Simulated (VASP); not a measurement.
The system is MgO.

```
Mg O
1.0
     0.00000    2.12719    2.12719
     2.12719    0.00000    2.12719
     2.12719    2.12719    0.00000
Mg O
1 1
Cartesian
  0.0000 0.0000 0.0000
  2.1272 2.1272 2.1272
```

Base run:

| Quantity | Value |
| --- | --- |
| Program | VASP 6.6.1 |
| Functional | PBE |
| Potentials or basis | VASP PAW PBE potentials, release 64 (Mg, O) |
| Cutoff | 600 eV |
| k mesh | 11 × 11 × 11 |
| Occupations | fermi-dirac, width 0.01 eV |
| Spin | no spin polarisation |

Its results: band gap on the k mesh 4.44 eV; pressure -1.1 GPa.

Task: The run is repeated on the same cell with these changes: functional from PBE to r2SCAN; cutoff from 600 eV to 660 eV. What comes out?

Result: Band gap on the k mesh 5.31 eV; pressure -6.9 GPa.

Caveats: the cell stands under tension (at least some runs); the PAW data sets were made with another functional, which shifts forces and pressure a little (at least some runs).

Wall times with 2 atoms in the input: PBE single point, 10 s on one MPI rank of Intel Xeon (Emerald Rapids); r2SCAN single point, 31 s on one MPI rank of Intel Xeon 8481C. This isn't a like-for-like benchmark. The hosts were shared with other jobs, which can slow a run.
